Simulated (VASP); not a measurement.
A run of VASP 6.6.1 is set up as follows.

Contents of INCAR:

```
  ALGO = Normal
  EDIFF = 1E-6
  ENCUT = 500
  GGA = PS
  GGA_COMPAT = False
  ISIF = 2
  ISMEAR = 0
  LASPH = True
  LCHARG = False
  LREAL = False
  LWAVE = False
  NBANDS = 15
  NELM = 120
  PREC = Accurate
  SIGMA = 0.05
```

Contents of KPOINTS:

```
k-points
0
Gamma
  4 4 4
```

The input POSCAR:

```
RaTe
1.0
    5.0846687360      0.0000000000      0.0000000000
   -2.5423343680      4.4034522952      0.0000000000
    0.0000000000      0.0000000000      4.5809693880
Ra Te
1 1
Direct
    0.0000000000      0.0000000000      0.0000000000
    0.6666666667      0.3333333333      0.5000000000
```

Potentials or basis: VASP PAW PBE potentials, release 64 (Ra_sv, Te).

Launch:

```bash
$ cat potpaw_PBE.64/Ra_sv/POTCAR potpaw_PBE.64/Te/POTCAR > POTCAR
$ mpirun -np 1 vasp_std > vasp.out
```

Predict the pressure.

-2.6 GPa.

What does it give for the band gap on the k mesh?

1.40 eV.

Stress tensor (GPa, compression positive):
```
-2.67  0.00  0.00
 0.00 -2.67  0.00
 0.00  0.00 -2.56
```

Caveat: the PAW data sets were made with another functional, which shifts forces and pressure a little; spin-orbit coupling is left out, which moves the levels of the heavy elements. A k mesh can miss the band edges.

Timing: the PBEsol single point behind this (2 atoms in its input) took 38 s on one MPI rank of Intel Xeon 8259CL. The host was shared, so the time is rough.
